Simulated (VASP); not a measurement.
# WSe2 (P6_3/mmc) in VASP: notebook, part 2 of 2

VASP 6.6.1. Earlier steps stand in the parts before.

## 3. Single point, PBE

This run uses another cell than the first one, of 20.26 Å³/atom.

INCAR reads:

```
PREC = Accurate
ENCUT = 500
EDIFF = 1E-6
ISMEAR = 0
SIGMA = 0.1
LREAL = F
LASPH = T
NELM = 120
ALGO = Normal
ISIF = 2
LWAVE = F
LCHARG = F
GGA = PE
NBANDS = 35
GGA_COMPAT = F
```

KPOINTS reads:

```
regular mesh
0
Gamma
  6 6 2
```

POSCAR reads:

```
WSe2
1.0
    3.2899984505      0.0000000000      0.0000000000
   -1.6449992252      2.8492222365      0.0000000000
    0.0000000000      0.0000000000     12.9700000000
W Se
2 4
Direct
    0.3333333333      0.6666666667      0.2500000000
    0.6666666667      0.3333333333      0.7500000000
    0.3333333333      0.6666666667      0.6210000000
    0.6666666667      0.3333333333      0.1210000000
    0.3333333333      0.6666666667      0.8790000000
    0.6666666667      0.3333333333      0.3790000000
```

Potentials or basis: VASP PAW PBE potentials, release 64 (W_sv, Se).

Command:

```bash
$ cat potpaw_PBE.64/W_sv/POTCAR potpaw_PBE.64/Se/POTCAR > POTCAR
$ mpirun -np 1 vasp_std > vasp.out
```

OUTCAR:

```text
PREC = Accurate
   ENCUT = 500
   EDIFF = 1E-6
   ISMEAR = 0
   LREAL = F
   LASPH = T
   NELM = 120
   ISIF = 2
   GGA = PE

 ion  position               nearest neighbor table
   1  0.333  0.667  0.250-   4 2.53   6 2.53   4 2.53   6 2.53   4 2.53   6 2.53
   2  0.667  0.333  0.750-   3 2.53   5 2.53   3 2.53   5 2.53   3 2.53   5 2.53
   3  0.333  0.667  0.621-   2 2.53   2 2.53   2 2.53
   4  0.667  0.333  0.121-   1 2.53   1 2.53   1 2.53
   5  0.333  0.667  0.879-   2 2.53   2 2.53   2 2.53
   6  0.667  0.333  0.379-   1 2.53   1 2.53   1 2.53

  LATTYP: Found a hexagonal cell.
 ALAT       =     3.2899984505
 C/A-ratio  =     3.9422510968

  Lattice vectors:

 A1 = (   3.2899984505,   0.0000000000,   0.0000000000)
 A2 = (  -1.6449992252,   2.8492222365,   0.0000000000)
 A3 = (   0.0000000000,   0.0000000000,  12.9700000000)

Analysis of symmetry for initial positions (statically):
=====================================================================
 Subroutine PRICEL returns:
 Original cell was already a primitive cell.

 Routine SETGRP: Setting up the symmetry group for a
 hexagonal supercell.

 Subroutine GETGRP returns: Found 24 space group operations
 (whereof 12 operations were pure point group operations)
 out of a pool of 24 trial point group operations.

The static configuration has the point symmetry D_3d.
 The point group associated with its full space group is D_6h.

Analysis of symmetry for dynamics (positions and initial velocities):
=====================================================================
 Subroutine PRICEL returns:
 Original cell was already a primitive cell.

 Routine SETGRP: Setting up the symmetry group for a
 hexagonal supercell.

 Subroutine GETGRP returns: Found 24 space group operations
 (whereof 12 operations were pure point group operations)
 out of a pool of 24 trial point group operations.

The dynamic configuration has the point symmetry D_3d.
 The point group associated with its full space group is D_6h.

 Subroutine INISYM returns: Found 24 space group operations
 (whereof 12 operations are pure point group operations),
 and found     1 'primitive' translations

----------------------------------------------------------------------------------------

                                     Primitive cell

  volume of cell :     121.5800

  direct lattice vectors                    reciprocal lattice vectors
     3.289998451  0.000000000  0.000000000     0.303951511  0.175486487  0.000000000
    -1.644999225  2.849222237  0.000000000     0.000000000  0.350972973  0.000000000
     0.000000000  0.000000000 12.970000000     0.000000000  0.000000000  0.077101002

  length of vectors
     3.289998451  3.289998450 12.970000000     0.350972973  0.350972973  0.077101002

  position of ions in fractional coordinates (direct lattice)
     0.333333333  0.666666667  0.250000000
     0.666666667  0.333333333  0.750000000
     0.333333333  0.666666667  0.621000000
     0.666666667  0.333333333  0.121000000
     0.333333333  0.666666667  0.879000000
     0.666666667  0.333333333  0.379000000

  ion indices of the primitive-cell ions
   primitive index   ion index
[... 38 lines left out ...]
  0.500000 -0.000000  0.000000      3.000000
  0.166667  0.166667  0.000000      6.000000
  0.333333  0.166667  0.000000     12.000000
  0.333333  0.333333  0.000000      2.000000
  0.000000  0.000000  0.500000      1.000000
  0.166667 -0.000000  0.500000      6.000000
  0.333333 -0.000000  0.500000      6.000000
  0.500000 -0.000000  0.500000      3.000000
  0.166667  0.166667  0.500000      6.000000
  0.333333  0.166667  0.500000     12.000000
  0.333333  0.333333  0.500000      2.000000
   k-points           NKPTS =     14   k-points in BZ     NKDIM =     14   number of bands    NBANDS=     35
   number of dos      NEDOS =    301   number of ions     NIONS =      6
   total plane-waves  NPLWV =  55296
   dimension x,y,z NGX =    24 NGY =   24 NGZ =   96
   dimension x,y,z NGXF=    48 NGYF=   48 NGZF=  192
   ions per type =               2   4
   NGX,Y,Z   is equivalent  to a cutoff of  12.13, 12.13, 12.31 a.u.
   NGXF,Y,Z  is equivalent  to a cutoff of  24.25, 24.25, 24.61 a.u.
 SYSTEM =  unknown system
   PREC   = accura    normal or accurate (medium, high low for compatibility)
   ISTART =      0    job   : 0-new  1-cont  2-samecut
   ICHARG =      2    charge: 1-file 2-atom 10-const
   ISPIN  =      1    spin polarized calculation?
   LNONCOLLINEAR =      F non collinear calculations
   LSORBIT =      F    spin-orbit coupling
   LASPH  =      T    aspherical Exc in radial PAW
   ENCUT  =  500.0 eV  36.75 Ry    6.06 a.u.   6.00  6.00 23.65*2*pi/ulx,y,z
   NELM   =    120;   NELMIN=  2; NELMDL= -5     # of ELM steps
   EDIFF  = 0.1E-05   stopping-criterion for ELM
   LREAL  =      F    real-space projection
   EDIFFG = 0.1E-04   stopping-criterion for IOM
   NSW    =      0    number of steps for IOM
   IBRION =     -1    ionic relax: 0-MD 1-quasi-New 2-CG
   NFREE  =      0    steps in history (QN), initial steepest desc. (CG)
   ISIF   =      2    stress and relaxation
   ISYM   =      2    0-nonsym 1-usesym 2-fastsym
   POTIM  = 0.5000    time-step for ionic-motion
   TEBEG  =    0.0;   TEEND  =   0.0 temperature during run
   PSTRESS=    0.0 pullay stress
   NELECT =      52.0000    total number of electrons
   NUPDOWN=      -1.0000    fix difference up-down
   EMIN   =  10.00;   EMAX   =-10.00  energy-range for DOS
   EFERMI =   0.00;   METHOD = LEGACY
   ISMEAR =     0;   SIGMA  =   0.10  broadening in eV -4-tet -1-fermi 0-gaus
   EFERMI_NEDOS =   21; number of points for ismear=-14 and -15
   IALGO  =     38    algorithm
   IMIX   =      4    mixing-type and parameters
     AMIX     =   0.40;   BMIX     =  1.00
     AMIX_MAG =   1.60;   BMIX_MAG =  1.00
  volume/ion in A,a.u.               =      20.26       136.74
  Fermi-wavevector in a.u.,A,eV,Ry     =   1.233451  2.330885 20.699927  1.521402
  Thomas-Fermi vector in A             =   2.368181
   LORBIT       =      0    0 simple, 1 ext, 2 COOP (PROOUT), +10 PAW based schemes
   GGA     = PE    functional components
   LHFCALC =     F    Hartree Fock is set to
   AEXX    =    0.0000 exact exchange contribution
   IVDW    =     0    specifies the selected vdW correction
   LEPSILON=     F    determine dielectric tensor
   LRPA    =     F    only Hartree local field effects (RPA)
 non-spin polarized calculation
 Gauss-broadening in eV      SIGMA  =   0.10
  energy-cutoff  :      500.00
  volume of cell :      121.58
 maximum number of plane-waves:      3144
 NGX is ok and might be reduce to    24

 number of electron      51.9999991 magnetization

 Free energy of the ion-electron system (eV)
  ---------------------------------------------------
  ext. energy  EPLUGINS =         0.00000000
  ---------------------------------------------------
  free energy    TOTEN  =       -43.12539154 eV

  energy without entropy =      -43.12539154  energy(sigma->0) =      -43.12539154

 E-fermi :   6.7037     XC(G=0): -10.7552

 val. band max:        6.2726032984   @ k =   0.0000   0.0000   0.0000
 cond. band min:       7.2436768471   @ k =   0.1667   0.1667   0.0000
 fundamental gap:      0.9710735487
 Fermi energy:         6.7037055224

 k-point     1 :       0.0000    0.0000    0.0000
  band No.  band energies     occupation
      1     -68.0593      2.00000
      2     -68.0592      2.00000
      3     -32.3082      2.00000
      4     -32.3081      2.00000
      5     -32.1790      2.00000
      6     -32.1790      2.00000
[... 521 lines left out ...]
     34      10.6419      0.00000
     35      12.4290      0.00000

------------------------ aborting loop because EDIFF is reached ----------------------------------------

  FORCE on cell =-STRESS in cart. coord.  units (eV):
  Direction    XX          YY          ZZ          XY          YZ          ZX
  --------------------------------------------------------------------------------------
  -------------------------------------------------------------------------------------
  Total        2.7751653      2.7751653      3.6144140      0.0000000      0.0000000      0.0000000
  in kB       36.5710512     36.5710512     47.6306476      0.0000000      0.0000000      0.0000000
  external PRESSURE =      40.2575833 kB  Pullay stress =       0.0000000 kB

 VOLUME and BASIS-vectors are now :
 -----------------------------------------------------------------------------
  energy-cutoff  :      500.00
  volume of cell :      121.58
      direct lattice vectors                 reciprocal lattice vectors
     3.289998451  0.000000000  0.000000000     0.303951511  0.175486487  0.000000000
    -1.644999225  2.849222237  0.000000000     0.000000000  0.350972973  0.000000000
     0.000000000  0.000000000 12.970000000     0.000000000  0.000000000  0.077101002

 POSITION                                       TOTAL-FORCE (eV/Angst)
 -----------------------------------------------------------------------------------
     -0.00000      1.89948      3.24250        -0.000000     -0.000000     -0.000000
      1.64500      0.94974      9.72750         0.000000      0.000000     -0.000000
     -0.00000      1.89948      8.05437        -0.000000     -0.000000     -0.220771
      1.64500      0.94974      1.56937        -0.000000      0.000000     -0.220771
     -0.00000      1.89948     11.40063        -0.000000     -0.000000      0.220771
      1.64500      0.94974      4.91563         0.000000      0.000000      0.220771
 -----------------------------------------------------------------------------------
    total drift:                               -0.000000      0.000000     -0.000000

  FREE ENERGIE OF THE ION-ELECTRON SYSTEM (eV)
  ---------------------------------------------------
  free  energy   TOTEN  =       -43.1253915373 eV

  energy  without entropy=      -43.1253915373  energy(sigma->0) =      -43.12539154
```

OSZICAR:

```text
N       E                     dE             d eps       ncg     rms          rms(c)
DAV:   1     0.490450766151E+03    0.49045E+03   -0.27225E+04  1092   0.140E+03
DAV:   2    -0.119529790381E+02   -0.50240E+03   -0.48550E+03  1139   0.382E+02
DAV:   3    -0.442754016751E+02   -0.32322E+02   -0.31685E+02  1229   0.905E+01
DAV:   4    -0.450204281663E+02   -0.74503E+00   -0.74157E+00  1157   0.140E+01
DAV:   5    -0.450292331013E+02   -0.88049E-02   -0.87947E-02  1209   0.170E+00    0.298E+01
DAV:   6    -0.435152940003E+02    0.15139E+01   -0.58497E+00  1107   0.160E+01    0.107E+01
DAV:   7    -0.432998479845E+02    0.21545E+00   -0.28467E+00  1038   0.800E+00    0.563E+00
DAV:   8    -0.431243011500E+02    0.17555E+00   -0.39052E-01  1099   0.424E+00    0.126E+00
DAV:   9    -0.431268793559E+02   -0.25782E-02   -0.53292E-02  1180   0.114E+00    0.897E-01
DAV:  10    -0.431254185949E+02    0.14608E-02   -0.12311E-02  1080   0.744E-01    0.137E-01
DAV:  11    -0.431254221124E+02   -0.35175E-05   -0.16484E-03  1075   0.256E-01    0.181E-01
DAV:  12    -0.431253843591E+02    0.37753E-04   -0.60258E-05  1127   0.502E-02    0.106E-01
DAV:  13    -0.431253908892E+02   -0.65300E-05   -0.59821E-05  1092   0.449E-02    0.117E-02
DAV:  14    -0.431253915373E+02   -0.64812E-06   -0.51157E-06  1081   0.115E-02
   1 F= -.43125392E+02 E0= -.43125392E+02  d E =-.665019E-11
```

Run time: 35 s. Hardware: 1 thread of Intel Xeon 8481C, shared host; peak memory 0.24 GiB.

What came out:

| Property | Result |
| --- | --- |
| Free energy | -43.1254 eV |
| Pressure | 4.0 GPa |
| Largest force | 0.221 eV/Å |
| Band gap on the k mesh | 0.97 eV (least direct gap 1.52 eV) |

Forces in eV/Å, atoms in the order of the input:
```
W    0.000  0.000  0.000
W    0.000  0.000  0.000
Se   0.000  0.000 -0.221
Se   0.000  0.000 -0.221
Se   0.000  0.000  0.221
Se   0.000  0.000  0.221
```

Caveat: the cell stands under pressure; spin-orbit coupling is left out, which moves the levels of the heavy elements; this functional lacks dispersion, which binds layers or chains, so the pressure and a relaxed spacing across them are unreliable. A k mesh can miss the band edges.
